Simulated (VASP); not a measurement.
# Nb (Fm-3m) in VASP: single point with PBE

Aim: the single point of Nb with PBE.

Everything below comes from runs of VASP 6.6.1. Logs are shortened: lines on timing, memory, paths and dates and some standing lists are left out, and cuts for length are marked.

## 1. The cell of the first run

The structure is cubic, space group Fm-3m (No. 225). Conventional cell: a = 4.219 Å, b = 4.219 Å, c = 4.219 Å, α = 90.00°, β = 90.00°, γ = 90.00°. Nb (site symmetry m-3m) has 12 Nb at 2.98 Å within 3.9 Å.

This isn't the form of Nb at room conditions, which is bcc.

## 2. Single point, PBE

The input, INCAR:

```
SYSTEM = Nb
ALGO = Normal
EDIFF = 1E-6
ENCUT = 500
GGA = PE
GGA_COMPAT = .FALSE.
ISIF = 2
ISMEAR = -1
LASPH = .TRUE.
LCHARG = .TRUE.
LELF = .TRUE.
LREAL = .FALSE.
LVHAR = .TRUE.
LWAVE = .FALSE.
NBANDS = 12
NELM = 120
PREC = Accurate
SIGMA = 0.05
```

The input, KPOINTS:

```
k-points
0
G
  17 17 17
  0 0 0
```

The input, POSCAR:

```
Nb
1.0
    0.0000000000      2.1093293370      2.1093293370
    2.1093293370      0.0000000000      2.1093293370
    2.1093293370      2.1093293370      0.0000000000
Nb
1
Direct
    0.0000000000      0.0000000000      0.0000000000
```

Potentials or basis: VASP PAW PBE potentials, release 64 (Nb_sv).

Launch:

```
> cat potpaw_PBE.64/Nb_sv/POTCAR > POTCAR
> mpirun -np 1 vasp_std > vasp.out
```

OUTCAR:

```text
SYSTEM = Nb
   EDIFF = 1E-6
   ENCUT = 500
   GGA = PE
   ISIF = 2
   ISMEAR = -1
   LASPH = .TRUE.
   LREAL = .FALSE.
   NELM = 120
   PREC = Accurate

 ion  position               nearest neighbor table
   1  0.000  0.000  0.000-

  LATTYP: Found a face centered cubic cell.
 ALAT       =     4.2186586740

  Lattice vectors:

 A1 = (   0.0000000000,   2.1093293370,   2.1093293370)
 A2 = (   2.1093293370,   0.0000000000,   2.1093293370)
 A3 = (   2.1093293370,   2.1093293370,   0.0000000000)

Analysis of symmetry for initial positions (statically):
=====================================================================
 Subroutine PRICEL returns:
 Original cell was already a primitive cell.

 Routine SETGRP: Setting up the symmetry group for a
 face centered cubic supercell.

 Subroutine GETGRP returns: Found 48 space group operations
 (whereof 48 operations were pure point group operations)
 out of a pool of 48 trial point group operations.

The static configuration has the point symmetry O_h .

Analysis of symmetry for dynamics (positions and initial velocities):
=====================================================================
 Subroutine PRICEL returns:
 Original cell was already a primitive cell.

 Routine SETGRP: Setting up the symmetry group for a
 face centered cubic supercell.

 Subroutine GETGRP returns: Found 48 space group operations
 (whereof 48 operations were pure point group operations)
 out of a pool of 48 trial point group operations.

The dynamic configuration has the point symmetry O_h .

 Subroutine INISYM returns: Found 48 space group operations
 (whereof 48 operations are pure point group operations),
 and found     1 'primitive' translations

----------------------------------------------------------------------------------------

                                     Primitive cell

  volume of cell :      18.7700

  direct lattice vectors                    reciprocal lattice vectors
     0.000000000  2.109329337  2.109329337    -0.237042168  0.237042168  0.237042168
     2.109329337  0.000000000  2.109329337     0.237042168 -0.237042168  0.237042168
     2.109329337  2.109329337  0.000000000     0.237042168  0.237042168 -0.237042168

  length of vectors
     2.983042156  2.983042156  2.983042156     0.410569079  0.410569079  0.410569079

  position of ions in fractional coordinates (direct lattice)
     0.000000000  0.000000000  0.000000000

  ion indices of the primitive-cell ions
   primitive index   ion index
                 1           1

----------------------------------------------------------------------------------------

 KPOINTS: k-points

Automatic generation of k-mesh.
 Grid dimensions read from file:
 generate k-points for:   17   17   17

 Generating k-lattice:

  Cartesian coordinates                     Fractional coordinates (reciprocal lattice)
    -0.013943657  0.013943657  0.013943657     0.058823529  0.000000000  0.000000000
     0.013943657 -0.013943657  0.013943657     0.000000000  0.058823529  0.000000000
     0.013943657  0.013943657 -0.013943657     0.000000000  0.000000000  0.058823529

  Length of vectors
     0.024151122  0.024151122  0.024151122

  Shift w.r.t. Gamma in fractional coordinates (k-lattice)
     0.000000000  0.000000000  0.000000000

 Subroutine IBZKPT returns following result:
 ===========================================

 Found    165 irreducible k-points:

 Following reciprocal coordinates:
            Coordinates               Weight
  0.000000  0.000000  0.000000      1.000000
  0.058824  0.000000  0.000000      8.000000
  0.117647  0.000000  0.000000      8.000000
  0.176471  0.000000  0.000000      8.000000
  0.235294  0.000000  0.000000      8.000000
  0.294118  0.000000  0.000000      8.000000
[... 16 lines left out ...]
 -0.176471  0.058824  0.000000     24.000000
 -0.117647  0.058824  0.000000     24.000000
 [... further k-points ...]
   k-points           NKPTS =    165   k-points in BZ     NKDIM =    165   number of bands    NBANDS=     12
   number of dos      NEDOS =    301   number of ions     NIONS =      1
   total plane-waves  NPLWV =  13824
   dimension x,y,z NGX =    24 NGY =   24 NGZ =   24
   dimension x,y,z NGXF=    48 NGYF=   48 NGZF=   48
   ions per type =               1
   NGX,Y,Z   is equivalent  to a cutoff of  13.38, 13.38, 13.38 a.u.
   NGXF,Y,Z  is equivalent  to a cutoff of  26.75, 26.75, 26.75 a.u.
 SYSTEM =  Nb
   PREC   = accura    normal or accurate (medium, high low for compatibility)
   ISTART =      0    job   : 0-new  1-cont  2-samecut
   ICHARG =      2    charge: 1-file 2-atom 10-const
   ISPIN  =      1    spin polarized calculation?
   LNONCOLLINEAR =      F non collinear calculations
   LSORBIT =      F    spin-orbit coupling
   LASPH  =      T    aspherical Exc in radial PAW
   ENCUT  =  500.0 eV  36.75 Ry    6.06 a.u.   5.44  5.44  5.44*2*pi/ulx,y,z
   NELM   =    120;   NELMIN=  2; NELMDL= -5     # of ELM steps
   EDIFF  = 0.1E-05   stopping-criterion for ELM
   LREAL  =      F    real-space projection
   EDIFFG = 0.1E-04   stopping-criterion for IOM
   NSW    =      0    number of steps for IOM
   IBRION =     -1    ionic relax: 0-MD 1-quasi-New 2-CG
   NFREE  =      0    steps in history (QN), initial steepest desc. (CG)
   ISIF   =      2    stress and relaxation
   ISYM   =      2    0-nonsym 1-usesym 2-fastsym
   POTIM  = 0.5000    time-step for ionic-motion
   TEBEG  =    0.0;   TEEND  =   0.0 temperature during run
   PSTRESS=    0.0 pullay stress
   NELECT =      13.0000    total number of electrons
   NUPDOWN=      -1.0000    fix difference up-down
   EMIN   =  10.00;   EMAX   =-10.00  energy-range for DOS
   EFERMI =   0.00;   METHOD = LEGACY
   ISMEAR =    -1;   SIGMA  =   0.05  broadening in eV -4-tet -1-fermi 0-gaus
   EFERMI_NEDOS =   21; number of points for ismear=-14 and -15
   IALGO  =     38    algorithm
   IMIX   =      4    mixing-type and parameters
     AMIX     =   0.40;   BMIX     =  1.00
     AMIX_MAG =   1.60;   BMIX_MAG =  1.00
  volume/ion in A,a.u.               =      18.77       126.67
  Fermi-wavevector in a.u.,A,eV,Ry     =   1.448443  2.737161 28.544867  2.097989
  Thomas-Fermi vector in A             =   2.566284
   LORBIT       =      0    0 simple, 1 ext, 2 COOP (PROOUT), +10 PAW based schemes
   GGA     = PE    functional components
   LHFCALC =     F    Hartree Fock is set to
   AEXX    =    0.0000 exact exchange contribution
   IVDW    =     0    specifies the selected vdW correction
   LEPSILON=     F    determine dielectric tensor
   LRPA    =     F    only Hartree local field effects (RPA)
 non-spin polarized calculation
  energy-cutoff  :      500.00
  volume of cell :       18.77
 maximum number of plane-waves:       531
 NGX is ok and might be reduce to    24

 number of electron      13.0000001 magnetization

 Free energy of the ion-electron system (eV)
  ---------------------------------------------------
  ext. energy  EPLUGINS =         0.00000000
  ---------------------------------------------------
  free energy    TOTEN  =        -9.89892526 eV

  energy without entropy =       -9.88576515  energy(sigma->0) =       -9.89234521

 E-fermi :  10.9675     XC(G=0): -12.2914

 val. band max:       10.9671122722   @ k =   0.0588   0.0000   0.0000
 cond. band min:      10.9809319409   @ k =   0.3529   0.2353   0.0588
 fundamental gap:      0.0138196687
 Fermi energy:        10.9674759439

 k-point     1 :       0.0000    0.0000    0.0000
  band No.  band energies     occupation
      1     -43.8296      2.00000
      2     -19.2174      2.00000
      3     -19.2174      2.00000
      4     -19.2174      2.00000
      5       4.7387      2.00000
      6      11.0685      0.23424
      7      11.0685      0.23424
      8      11.0685      0.23424
      9      13.6613      0.00000
     10      13.6613      0.00000
     11      22.7844      0.00000
     12      27.5606      0.00000

 k-point     2 :       0.0588    0.0000    0.0000
  band No.  band energies     occupation
      1     -43.8232      2.00000
      2     -19.2601      2.00000
      3     -19.2226      2.00000
      4     -19.2226      2.00000
      5       4.8685      2.00000
      6      10.9671      1.00364
      7      11.1286      0.07672
      8      11.1286      0.07672
      9      13.6078      0.00000
     10      13.6078      0.00000
     11      23.0459      0.00000
     12      26.9934      0.00000

 k-point     3 :       0.1176    0.0000    0.0000
  band No.  band energies     occupation
      1     -43.8048      2.00000
      2     -19.3816      2.00000
      3     -19.2378      2.00000
      4     -19.2378      2.00000
      5       5.2386      2.00000
      6      10.7110      1.98823
      7      11.2815      0.00374
      8      11.2815      0.00374
      9      13.4908      0.00000
     10      13.4908      0.00000
     11      23.7395      0.00000
     12      25.9143      0.00000
[... 286 lines left out ...]
 k-point    23 :      -0.1765    0.0588    0.0000
  band No.  band energies     occupation
      1     -43.7613      2.00000
      2     -19.6411      2.00000
      3     -19.3095      2.00000
      4     -19.2573      2.00000
      5       6.0986      2.00000
      6      10.2491      2.00000
      7      11.4697      0.00009
      8      11.5522      0.00002
      9      13.0795      0.00000
     10      13.8574      0.00000
     11      24.2472      0.00000
     12      25.5738      0.00000

 k-point    24 :      -0.1176    0.0588    0.0000
  band No.  band energies     occupation
      1     -43.7912      2.00000
      2     -19.4543      2.00000
      3     -19.2773      2.00000
      4     -19.2363      2.00000
      5       5.5133      2.00000
      6      10.5121      1.99978
      7      11.3937      0.00040
      8      11.4049      0.00032
      9      13.1684      0.00000
     10      13.6934      0.00000
     11      24.2299      0.00000
     12      25.5775      0.00000

 [... further k-points ...]

------------------------ aborting loop because EDIFF is reached ----------------------------------------

  FORCE on cell =-STRESS in cart. coord.  units (eV):
  Direction    XX          YY          ZZ          XY          YZ          ZX
  --------------------------------------------------------------------------------------
  -------------------------------------------------------------------------------------
  Total       -0.0434852     -0.0434852     -0.0434852     -0.0000000     -0.0000000      0.0000000
  in kB       -3.7118348     -3.7118348     -3.7118348     -0.0000000     -0.0000000      0.0000000
  external PRESSURE =      -3.7118348 kB  Pullay stress =       0.0000000 kB

 VOLUME and BASIS-vectors are now :
 -----------------------------------------------------------------------------
  energy-cutoff  :      500.00
  volume of cell :       18.77
      direct lattice vectors                 reciprocal lattice vectors
     0.000000000  2.109329337  2.109329337    -0.237042168  0.237042168  0.237042168
     2.109329337  0.000000000  2.109329337     0.237042168 -0.237042168  0.237042168
     2.109329337  2.109329337  0.000000000     0.237042168  0.237042168 -0.237042168

 POSITION                                       TOTAL-FORCE (eV/Angst)
 -----------------------------------------------------------------------------------
      0.00000      0.00000      0.00000        -0.000000      0.000000     -0.000000
 -----------------------------------------------------------------------------------
    total drift:                                0.000000      0.000000     -0.000000

  FREE ENERGIE OF THE ION-ELECTRON SYSTEM (eV)
  ---------------------------------------------------
  free  energy   TOTEN  =        -9.8989252637 eV

  energy  without entropy=       -9.8857651538  energy(sigma->0) =       -9.89234521
```

It took 30 s on 1 thread of Intel Xeon (Emerald Rapids), shared host; peak memory 0.16 GiB.

Results:

* Free energy: -9.8989 eV
* Pressure: -0.4 GPa
* Band gap on the k mesh: zero (an odd number of electrons rules out a gap without spin polarisation)

Levels at points of the mesh, in eV from the Fermi level:
| k point | band 4 | band 5 | band 6 | band 7 | band 8 | band 9 |
| --- | --- | --- | --- | --- | --- | --- |
| (0.00, 0.00, 0.00) | -30.18 | -6.23 | 0.10 | 0.10 | 0.10 | 2.69 |
